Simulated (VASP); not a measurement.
# TaWSeS3 (an interface model) in VASP: single point with PBEsol+D3(BJ)

Aim: the single point of TaWSeS3 (an interface model) with PBEsol+D3(BJ).

Everything below comes from runs of VASP 6.6.1. Logs are shortened: lines on timing, memory, paths and dates and some standing lists are left out, and cuts for length are marked.

## (1) The cell of the first run

The cell holds layers of an interface, 6 atoms: a = 3.228 Å, b = 3.228 Å, c = 24.520 Å, α = 90.00°, β = 90.00°, γ = 120.00°.

## (2) Single point, PBEsol+D3(BJ)

File INCAR:

```
PREC     = Accurate       # precision mode
ENCUT    = 400            # plane-wave cutoff, eV
EDIFF    = 1E-6           # SCF threshold, eV
ISMEAR   = 0              # smearing method
SIGMA    = 0.04           # smearing width, eV
LREAL    = False          # projectors in reciprocal space
LASPH    = True           # aspherical terms in the spheres
NELM     = 120            # most SCF steps
ALGO     = Normal         # electronic algorithm
ISIF     = 2              # what is computed and relaxed
LWAVE    = False          # write WAVECAR
LCHARG   = False          # write CHGCAR
LDIPOL   = True         
IDIPOL   = 3            
DIPOL    = 0.5 0.5 0.499
GGA      = PS             # functional
IVDW     = 12             # dispersion correction
NBANDS   = 34             # bands
GGA_COMPAT= False        
NELMDL   = -8
```

File KPOINTS:

```
Automatic mesh
0
Gamma
  12 12 1
```

File POSCAR:

```
TaWSeS3
1.0
    3.2277827232      0.0000000000      0.0000000000
   -1.6138913616      2.7953418362      0.0000000000
    0.0000000000      0.0000000000     24.5200000000
S Ta W Se
3 1 1 1
Direct
    0.6666666667      0.3333333333      0.3160428094
    0.6666666667      0.3333333333      0.4446196683
    0.3333333333      0.6666666667      0.5528723492
    0.3333333333      0.6666666667      0.3804580376
    0.0000000000      0.0000000000      0.6145373623
    0.3333333333      0.6666666667      0.6837209967
```

Potentials or basis: VASP PAW PBE potentials, release 64 (S, Ta_pv, W_sv, Se).

On the command line:

```sh
$ cat potpaw_PBE.64/S/POTCAR potpaw_PBE.64/Ta_pv/POTCAR potpaw_PBE.64/W_sv/POTCAR potpaw_PBE.64/Se/POTCAR > POTCAR
$ mpirun -np 1 vasp_std > vasp.out
```

OUTCAR:

```text
PREC = Accurate
   ENCUT = 400
   EDIFF = 1E-6
   ISMEAR = 0
   LREAL = False
   LASPH = True
   NELM = 120
   ISIF = 2
   GGA = PS
   IVDW = 12
   NELMDL = -8
 IVDW          = 12

 ion  position               nearest neighbor table
   1  0.667  0.333  0.316-   4 2.44   4 2.44   4 2.44
   2  0.667  0.333  0.445-   4 2.44   4 2.44   4 2.44
   3  0.333  0.667  0.553-   5 2.40   5 2.40   5 2.40
   4  0.333  0.667  0.380-   2 2.44   2 2.44   2 2.44   1 2.44   1 2.44   1 2.44
   5  0.000  0.000  0.615-   3 2.40   3 2.40   3 2.40   6 2.52   6 2.52   6 2.52
   6  0.333  0.667  0.684-   5 2.52   5 2.52   5 2.52

  LATTYP: Found a hexagonal cell.
 ALAT       =     3.2277827232
 C/A-ratio  =     7.5965460202

  Lattice vectors:

 A1 = (   3.2277827232,   0.0000000000,   0.0000000000)
 A2 = (  -1.6138913616,   2.7953418362,   0.0000000000)
 A3 = (   0.0000000000,   0.0000000000,  24.5200000000)

Analysis of symmetry for initial positions (statically):
=====================================================================
 Subroutine PRICEL returns:
 Original cell was already a primitive cell.

 Routine SETGRP: Setting up the symmetry group for a
 hexagonal supercell.

 Subroutine GETGRP returns: Found  6 space group operations
 (whereof  6 operations were pure point group operations)
 out of a pool of 24 trial point group operations.

The static configuration has the point symmetry C_3v.

Analysis of symmetry for dynamics (positions and initial velocities):
=====================================================================
 Subroutine PRICEL returns:
 Original cell was already a primitive cell.

 Routine SETGRP: Setting up the symmetry group for a
 hexagonal supercell.

 Subroutine GETGRP returns: Found  6 space group operations
 (whereof  6 operations were pure point group operations)
 out of a pool of 24 trial point group operations.

The dynamic configuration has the point symmetry C_3v.

 Subroutine INISYM returns: Found  6 space group operations
 (whereof  6 operations are pure point group operations),
 and found     1 'primitive' translations

----------------------------------------------------------------------------------------

                                     Primitive cell

  volume of cell :     221.2380

  direct lattice vectors                    reciprocal lattice vectors
     3.227782723  0.000000000  0.000000000     0.309810197  0.178869000  0.000000000
    -1.613891362  2.795341836  0.000000000     0.000000000  0.357738001  0.000000000
     0.000000000  0.000000000 24.520000000     0.000000000  0.000000000  0.040783034

  length of vectors
     3.227782723  3.227782723 24.520000000     0.357738001  0.357738001  0.040783034

  position of ions in fractional coordinates (direct lattice)
     0.666666667  0.333333333  0.316042809
     0.666666667  0.333333333  0.444619668
     0.333333333  0.666666667  0.552872349
     0.333333333  0.666666667  0.380458038
     0.000000000  0.000000000  0.614537362
     0.333333333  0.666666667  0.683720997

  ion indices of the primitive-cell ions
   primitive index   ion index
                 1           1
                 2           2
                 3           3
                 4           4
                 5           5
                 6           6

----------------------------------------------------------------------------------------

 KPOINTS: Automatic mesh

Automatic generation of k-mesh.
 Grid dimensions read from file:
 generate k-points for:   12   12    1

 Generating k-lattice:

  Cartesian coordinates                     Fractional coordinates (reciprocal lattice)
     0.025817516  0.014905750  0.000000000     0.083333333  0.000000000  0.000000000
     0.000000000  0.029811500  0.000000000     0.000000000  0.083333333  0.000000000
     0.000000000  0.000000000  0.040783034     0.000000000  0.000000000  1.000000000

  Length of vectors
     0.029811500  0.029811500  0.040783034

  Shift w.r.t. Gamma in fractional coordinates (k-lattice)
     0.000000000  0.000000000  0.000000000

 Subroutine IBZKPT returns following result:
 ===========================================

 Found     19 irreducible k-points:

 Following reciprocal coordinates:
            Coordinates               Weight
  0.000000  0.000000  0.000000      1.000000
  0.083333  0.000000  0.000000      6.000000
  0.166667 -0.000000  0.000000      6.000000
  0.250000  0.000000  0.000000      6.000000
  0.333333 -0.000000  0.000000      6.000000
  0.416667 -0.000000  0.000000      6.000000
[... 11 lines left out ...]
  0.333333  0.250000  0.000000     12.000000
  0.333333  0.333333  0.000000      2.000000
   k-points           NKPTS =     19   k-points in BZ     NKDIM =     19   number of bands    NBANDS=     34
   number of dos      NEDOS =    301   number of ions     NIONS =      6
   total plane-waves  NPLWV =  92160
   dimension x,y,z NGX =    24 NGY =   24 NGZ =  160
   dimension x,y,z NGXF=    48 NGYF=   48 NGZF=  320
   ions per type =               3   1   1   1
   NGX,Y,Z   is equivalent  to a cutoff of  12.36, 12.36, 10.85 a.u.
   NGXF,Y,Z  is equivalent  to a cutoff of  24.72, 24.72, 21.70 a.u.
 SYSTEM =  unknown system
   PREC   = accura    normal or accurate (medium, high low for compatibility)
   ISTART =      0    job   : 0-new  1-cont  2-samecut
   ICHARG =      2    charge: 1-file 2-atom 10-const
   ISPIN  =      1    spin polarized calculation?
   LNONCOLLINEAR =      F non collinear calculations
   LSORBIT =      F    spin-orbit coupling
   LASPH  =      T    aspherical Exc in radial PAW
   ENCUT  =  400.0 eV  29.40 Ry    5.42 a.u.   5.26  5.26 39.99*2*pi/ulx,y,z
   NELM   =    120;   NELMIN=  2; NELMDL= -8     # of ELM steps
   EDIFF  = 0.1E-05   stopping-criterion for ELM
   LREAL  =      F    real-space projection
   EDIFFG = 0.1E-04   stopping-criterion for IOM
   NSW    =      0    number of steps for IOM
   IBRION =     -1    ionic relax: 0-MD 1-quasi-New 2-CG
   NFREE  =      0    steps in history (QN), initial steepest desc. (CG)
   ISIF   =      2    stress and relaxation
   ISYM   =      2    0-nonsym 1-usesym 2-fastsym
   POTIM  = 0.5000    time-step for ionic-motion
   TEBEG  =    0.0;   TEEND  =   0.0 temperature during run
   PSTRESS=    0.0 pullay stress
   NELECT =      49.0000    total number of electrons
   NUPDOWN=      -1.0000    fix difference up-down
   EMIN   =  10.00;   EMAX   =-10.00  energy-range for DOS
   EFERMI =   0.00;   METHOD = LEGACY
   ISMEAR =     0;   SIGMA  =   0.04  broadening in eV -4-tet -1-fermi 0-gaus
   EFERMI_NEDOS =   21; number of points for ismear=-14 and -15
   IALGO  =     38    algorithm
   IMIX   =      4    mixing-type and parameters
     AMIX     =   0.40;   BMIX     =  1.00
     AMIX_MAG =   1.60;   BMIX_MAG =  1.00
  volume/ion in A,a.u.               =      36.87       248.83
  Fermi-wavevector in a.u.,A,eV,Ry     =   0.990498  1.871770 13.348491  0.981086
  Thomas-Fermi vector in A             =   2.122173
   LORBIT       =      0    0 simple, 1 ext, 2 COOP (PROOUT), +10 PAW based schemes
   GGA     = PS    functional components
   LHFCALC =     F    Hartree Fock is set to
   AEXX    =    0.0000 exact exchange contribution
   IVDW    =    12    specifies the selected vdW correction
   LEPSILON=     F    determine dielectric tensor
   LRPA    =     F    only Hartree local field effects (RPA)
 non-spin polarized calculation
 Gauss-broadening in eV      SIGMA  =   0.04
  energy-cutoff  :      400.00
  volume of cell :      221.24
 maximum number of plane-waves:      4042
 NGX is ok and might be reduce to    24
   NGX = 11   NGY = 11   NGZ = 79

 dipolmoment           0.000000      0.000000      0.105823 electrons x Angstroem

 number of electron      49.0000012 magnetization

 dipolmoment           0.000000      0.000000     -0.052828 electrons x Angstroem

 Free energy of the ion-electron system (eV)
  ---------------------------------------------------
  ext. energy  EPLUGINS =         0.00000000
  ---------------------------------------------------
  free energy    TOTEN  =       -48.76897641 eV

  energy without entropy =      -48.76741023  energy(sigma->0) =      -48.76819332

 E-fermi :   0.2034     XC(G=0):  -5.8843

 val. band max:        0.1805415259   @ k =   0.0833   0.0000   0.0000
 cond. band min:       0.2318838227   @ k =   0.0000   0.0000   0.0000
 fundamental gap:      0.0513422968
 Fermi energy:         0.2034041862

 k-point     1 :       0.0000    0.0000    0.0000
  band No.  band energies     occupation
      1     -73.9198      2.00000
      2     -38.1904      2.00000
      3     -38.0280      2.00000
      4     -38.0280      2.00000
      5     -33.9701      2.00000
      6     -33.7847      2.00000
[... 26 lines left out ...]
     33       3.8622      0.00000
     34       4.5796      0.00000

 k-point     2 :       0.0833    0.0000    0.0000
  band No.  band energies     occupation
      1     -73.9188      2.00000
      2     -38.1867      2.00000
      3     -38.0479      2.00000
      4     -38.0326      2.00000
      5     -33.9645      2.00000
      6     -33.8141      2.00000
[... 26 lines left out ...]
     33       4.0557      0.00000
     34       4.8208      0.00000

 k-point     3 :       0.1667   -0.0000    0.0000
  band No.  band energies     occupation
      1     -73.9163      2.00000
      2     -38.1766      2.00000
      3     -38.1020      2.00000
      4     -38.0453      2.00000
      5     -33.9490      2.00000
      6     -33.8938      2.00000
[... 26 lines left out ...]
     33       4.5947      0.00000
     34       5.2652      0.00000
[... 519 lines left out ...]
 k-point    18 :       0.3333    0.2500    0.0000
  band No.  band energies     occupation
      1     -73.9047      2.00000
      2     -38.2687      2.00000
      3     -38.1808      2.00000
      4     -38.1300      2.00000
      5     -34.1355      2.00000
      6     -34.0062      2.00000
[... 26 lines left out ...]
     33       6.2106      0.00000
     34       6.5455      0.00000

 k-point    19 :       0.3333    0.3333    0.0000
  band No.  band energies     occupation
      1     -73.9042      2.00000
      2     -38.2463      2.00000
      3     -38.2154      2.00000
      4     -38.1281      2.00000
      5     -34.1035      2.00000
      6     -34.0561      2.00000
[... 26 lines left out ...]
     33       6.2674      0.00000
     34       6.6299      0.00000

------------------------ aborting loop because EDIFF is reached ----------------------------------------

 vacuum level on the upper side and lower side of the slab       (xc-potential included)        -0.783         0.275

 Edisp (eV)   -2.01839

 E8    (eV) :    -1.3544

  FORCE on cell =-STRESS in cart. coord.  units (eV):
  Direction    XX          YY          ZZ          XY          YZ          ZX
  --------------------------------------------------------------------------------------
  -------------------------------------------------------------------------------------
  Total      -0.11866    -0.11866     0.17659     0.00000     0.00000     0.00000
  in kB      -0.85934    -0.85934     1.27881     0.00000     0.00000     0.00000
  external pressure =       -0.15 kB  Pullay stress =        0.00 kB

 VOLUME and BASIS-vectors are now :
 -----------------------------------------------------------------------------
  energy-cutoff  :      400.00
  volume of cell :      221.24
      direct lattice vectors                 reciprocal lattice vectors
     3.227782723  0.000000000  0.000000000     0.309810197  0.178869000  0.000000000
    -1.613891362  2.795341836  0.000000000     0.000000000  0.357738001  0.000000000
     0.000000000  0.000000000 24.520000000     0.000000000  0.000000000  0.040783034

 POSITION                                       TOTAL-FORCE (eV/Angst)
 -----------------------------------------------------------------------------------
      1.61389      0.93178      7.74937        -0.000000     -0.000000     -0.026354
      1.61389      0.93178     10.90207         0.000000     -0.000000      0.019526
     -0.00000      1.86356     13.55643         0.000000      0.000000     -0.021090
     -0.00000      1.86356      9.32883        -0.000000      0.000000     -0.000114
      0.00000      0.00000     15.06846         0.000000     -0.000000     -0.032973
     -0.00000      1.86356     16.76484        -0.000000     -0.000000      0.061005
 -----------------------------------------------------------------------------------
    total drift:                                0.000000      0.000000      0.000132

  FREE ENERGIE OF THE ION-ELECTRON SYSTEM (eV)
  ---------------------------------------------------
  free  energy   TOTEN  =       -50.7873663784 eV

  energy  without entropy=      -50.7858002007  energy(sigma->0) =      -50.78658329

 vacuum level on the upper side and lower side of the slab         4.911         6.000
```

Run time: 6.6 min. Hardware: 1 thread of Intel Xeon 8481C, shared host; peak memory 0.37 GiB.

Results:

```yaml
Free_energy: -50.7874 eV
Largest_force: 0.061 eV/Å
Band_gap_on_the_k_mesh: zero (an odd number of electrons rules out a gap without spin polarisation)
Dispersion_energy_per_atom: -0.336 eV
```

Forces in eV/Å, atoms in the order of the input:
```
S    0.000  0.000 -0.026
S    0.000  0.000  0.020
S    0.000  0.000 -0.021
Ta   0.000  0.000  0.000
W    0.000  0.000 -0.033
Se   0.000  0.000  0.061
```

Caveat: the PAW data sets were made with another functional, which shifts forces and pressure a little; spin-orbit coupling is left out, which moves the levels of the heavy elements; an odd number of electrons without spin polarisation forces a metal; a magnetic or distorted state may lie lower.

The gap in the log of VASP goes by the Fermi energy; the results here count the filled bands.